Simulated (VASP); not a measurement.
# BiIr (zincblende type) (F-43m) in VASP: notebook, part 2 of 2

VASP 6.6.1. The steps go on from the part before.

### Step 3. Electric field gradients, PBE (27.14 Å³/atom)

This run uses another cell than the first one, of 27.14 Å³/atom.

The input, INCAR:

```
SYSTEM = BiIr
PREC     = Accurate       ! precision mode
ENCUT    = 520            ! plane-wave cutoff, eV
EDIFF    = 1E-8           ! SCF threshold, eV
ISMEAR   = -1             ! smearing method
SIGMA    = 0.03           ! smearing width, eV
LREAL    = .FALSE.        ! projectors in reciprocal space
LASPH    = .TRUE.         ! aspherical terms in the spheres
NELM     = 80             ! most SCF steps
ALGO     = Normal         ! electronic algorithm
ISIF     = 2              ! what is computed and relaxed
LWAVE    = .FALSE.        ! write WAVECAR
LCHARG   = .FALSE.        ! write CHGCAR
GGA      = PE             ! functional
LEFG     = .TRUE.       
NBANDS   = 19             ! bands
```

The input, KPOINTS:

```
Automatic mesh
0
G
  11 11 11
  0 0 0
```

The input, POSCAR:

```
BiIr
1.0
    0.0000000000      3.0050435135      3.0050435135
    3.0050435135      0.0000000000      3.0050435135
    3.0050435135      3.0050435135      0.0000000000
Ir Bi
1 1
Direct
    0.0000000000      0.0000000000      0.0000000000
    0.2500000000      0.2500000000      0.2500000000
```

Potentials or basis: VASP PAW PBE potentials, release 64 (Ir, Bi_d).

Started as:

```sh
$ cat potpaw_PBE.64/Ir/POTCAR potpaw_PBE.64/Bi_d/POTCAR > POTCAR
$ mpirun -np 1 vasp_std > vasp.out
```

OUTCAR:

```text
SYSTEM = BiIr
   PREC = Accurate
   ENCUT = 520
   EDIFF = 1E-8
   ISMEAR = -1
   LREAL = .FALSE.
   LASPH = .TRUE.
   NELM = 80
   ISIF = 2
   GGA = PE

 ion  position               nearest neighbor table
   1  0.000  0.000  0.000-   2 2.60   2 2.60   2 2.60   2 2.60
   2  0.250  0.250  0.250-   1 2.60   1 2.60   1 2.60   1 2.60

  LATTYP: Found a face centered cubic cell.
 ALAT       =     6.0100870270

  Lattice vectors:

 A1 = (   0.0000000000,   3.0050435135,   3.0050435135)
 A2 = (   3.0050435135,   0.0000000000,   3.0050435135)
 A3 = (   3.0050435135,   3.0050435135,   0.0000000000)

Analysis of symmetry for initial positions (statically):
=====================================================================
 Subroutine PRICEL returns:
 Original cell was already a primitive cell.

 Routine SETGRP: Setting up the symmetry group for a
 face centered cubic supercell.

 Subroutine GETGRP returns: Found 24 space group operations
 (whereof 24 operations were pure point group operations)
 out of a pool of 48 trial point group operations.

The static configuration has the point symmetry T_d .

Analysis of symmetry for dynamics (positions and initial velocities):
=====================================================================
 Subroutine PRICEL returns:
 Original cell was already a primitive cell.

 Routine SETGRP: Setting up the symmetry group for a
 face centered cubic supercell.

 Subroutine GETGRP returns: Found 24 space group operations
 (whereof 24 operations were pure point group operations)
 out of a pool of 48 trial point group operations.

The dynamic configuration has the point symmetry T_d .

 Subroutine INISYM returns: Found 24 space group operations
 (whereof 24 operations are pure point group operations),
 and found     1 'primitive' translations

----------------------------------------------------------------------------------------

                                     Primitive cell

  volume of cell :      54.2728

  direct lattice vectors                    reciprocal lattice vectors
     0.000000000  3.005043513  3.005043513    -0.166386942  0.166386942  0.166386942
     3.005043513  0.000000000  3.005043513     0.166386942 -0.166386942  0.166386942
     3.005043513  3.005043513  0.000000000     0.166386942  0.166386942 -0.166386942

  length of vectors
     4.249773292  4.249773292  4.249773292     0.288190637  0.288190637  0.288190637

  position of ions in fractional coordinates (direct lattice)
     0.000000000  0.000000000  0.000000000
     0.250000000  0.250000000  0.250000000

  ion indices of the primitive-cell ions
   primitive index   ion index
                 1           1
                 2           2

----------------------------------------------------------------------------------------

 KPOINTS: Automatic mesh

Automatic generation of k-mesh.
 Grid dimensions read from file:
[... 58 lines left out ...]
   ICHARG =      2    charge: 1-file 2-atom 10-const
   ISPIN  =      1    spin polarized calculation?
   LNONCOLLINEAR =      F non collinear calculations
   LSORBIT =      F    spin-orbit coupling
   LASPH  =      T    aspherical Exc in radial PAW
   ENCUT  =  520.0 eV  38.22 Ry    6.18 a.u.   7.90  7.90  7.90*2*pi/ulx,y,z
   NELM   =     80;   NELMIN=  2; NELMDL= -5     # of ELM steps
   EDIFF  = 0.1E-07   stopping-criterion for ELM
   LREAL  =      F    real-space projection
   EDIFFG = 0.1E-06   stopping-criterion for IOM
   NSW    =      0    number of steps for IOM
   IBRION =     -1    ionic relax: 0-MD 1-quasi-New 2-CG
   NFREE  =      0    steps in history (QN), initial steepest desc. (CG)
   ISIF   =      2    stress and relaxation
   ISYM   =      2    0-nonsym 1-usesym 2-fastsym
   POTIM  = 0.5000    time-step for ionic-motion
   TEBEG  =    0.0;   TEEND  =   0.0 temperature during run
   PSTRESS=    0.0 pullay stress
   NELECT =      24.0000    total number of electrons
   NUPDOWN=      -1.0000    fix difference up-down
   EMIN   =  10.00;   EMAX   =-10.00  energy-range for DOS
   EFERMI =   0.00;   METHOD = LEGACY
   ISMEAR =    -1;   SIGMA  =   0.03  broadening in eV -4-tet -1-fermi 0-gaus
   EFERMI_NEDOS =   21; number of points for ismear=-14 and -15
   IALGO  =     38    algorithm
   IMIX   =      4    mixing-type and parameters
     AMIX     =   0.40;   BMIX     =  1.00
     AMIX_MAG =   1.60;   BMIX_MAG =  1.00
  volume/ion in A,a.u.               =      27.14       183.13
  Fermi-wavevector in a.u.,A,eV,Ry     =   1.247243  2.356948 21.165435  1.555616
  Thomas-Fermi vector in A             =   2.381384
   LORBIT       =      0    0 simple, 1 ext, 2 COOP (PROOUT), +10 PAW based schemes
   GGA     = PE    functional components
[... 5 lines left out ...]
 non-spin polarized calculation
  energy-cutoff  :      520.00
  volume of cell :       54.27
 maximum number of plane-waves:      1476
   NGX = 15   NGY = 15   NGZ = 15

 number of electron      24.0000003 magnetization

 Free energy of the ion-electron system (eV)
  ---------------------------------------------------
  ext. energy  EPLUGINS =         0.00000000
  ---------------------------------------------------
  free energy    TOTEN  =       -11.37871790 eV

  energy without entropy =      -11.37404961  energy(sigma->0) =      -11.37638375

 E-fermi :   5.8871     XC(G=0): -10.2244

 val. band max:        5.8695527175   @ k =  -0.3636   0.2727   0.0000
 cond. band min:       5.9075140614   @ k =   0.3636   0.2727   0.0000
 fundamental gap:      0.0379613440
 Fermi energy:         5.8870542458

 k-point     1 :       0.0000    0.0000    0.0000
  band No.  band energies     occupation
      1     -16.7636      2.00000
      2     -16.7636      2.00000
      3     -16.7636      2.00000
      4     -16.7113      2.00000
      5     -16.7113      2.00000
      6      -6.3953      2.00000
[... 505 lines left out ...]
      6      -5.7444      2.00000
[... 11 lines left out ...]
     18      14.1189      0.00000
     19      16.2969      0.00000

 [... further k-points ...]
[... 5 lines left out ...]
  --------------------------------------------------------------------------------------
  -------------------------------------------------------------------------------------
  Total        2.0853608      2.0853608      2.0853608     -0.0000000      0.0000000     -0.0000000
  in kB       61.5615442     61.5615442     61.5615442     -0.0000000      0.0000000     -0.0000000
  external PRESSURE =      61.5615442 kB  Pullay stress =       0.0000000 kB

 VOLUME and BASIS-vectors are now :
 -----------------------------------------------------------------------------
  energy-cutoff  :      520.00
  volume of cell :       54.27
      direct lattice vectors                 reciprocal lattice vectors
     0.000000000  3.005043513  3.005043513    -0.166386942  0.166386942  0.166386942
     3.005043513  0.000000000  3.005043513     0.166386942 -0.166386942  0.166386942
     3.005043513  3.005043513  0.000000000     0.166386942  0.166386942 -0.166386942

 POSITION                                       TOTAL-FORCE (eV/Angst)
 -----------------------------------------------------------------------------------
      0.00000      0.00000      0.00000         0.000000      0.000000      0.000000
      1.50252      1.50252      1.50252        -0.000000     -0.000000     -0.000000
 -----------------------------------------------------------------------------------
    total drift:                                0.000000      0.000000      0.000000

  FREE ENERGIE OF THE ION-ELECTRON SYSTEM (eV)
  ---------------------------------------------------
  free  energy   TOTEN  =       -11.3787179005 eV

  energy  without entropy=      -11.3740496082  energy(sigma->0) =      -11.37638375

 Electric field gradients (V/A^2)
---------------------------------------------------------------------
 ion       V_xx      V_yy      V_zz      V_xy      V_xz      V_yz
---------------------------------------------------------------------
   1      -0.000    -0.000    -0.000    -0.000    -0.000    -0.000
   2      -0.000    -0.000     0.000     0.001     0.001     0.001
---------------------------------------------------------------------

 Electric field gradients after diagonalization (V/A^2)
 (convention: |V_zz| > |V_xx| > |V_yy|)
----------------------------------------------------------------------
 ion       V_xx      V_yy      V_zz     asymmetry (V_yy - V_xx)/ V_zz
----------------------------------------------------------------------
   1       0.000     0.000    -0.000       0.000
   2      -0.001    -0.001     0.002       0.000
----------------------------------------------------------------------

           NMR quadrupolar parameters

 Cq : quadrupolar parameter    Cq=e*Q*V_zz/h
 eta: asymmetry parameters     (V_yy - V_xx)/ V_zz
 Q  : nuclear electric quadrupole moment in mb (millibarn)
----------------------------------------------------------------------
 ion       Cq(MHz)       eta       Q (mb)
----------------------------------------------------------------------
   1      -0.000       0.000       1.000
   2       0.000       0.000       1.000
----------------------------------------------------------------------
```

It took 39 s on 1 thread of Intel Xeon 8481C, shared host; peak memory 0.21 GiB.

What came out:

```yaml
Free_energy: -11.3787 eV
Pressure: 6.2 GPa
Band_gap_on_the_k_mesh: zero (bands 12 and 13 overlap by 3.25 eV)
Largest_electric_field_gradient_by_atom: under 0.05 V/Å² on every atom
```

Caveat: the cell stands under pressure; spin-orbit coupling is left out, which moves the levels of the heavy elements.

The gap in the log of VASP goes by the Fermi energy; the results here count the filled bands.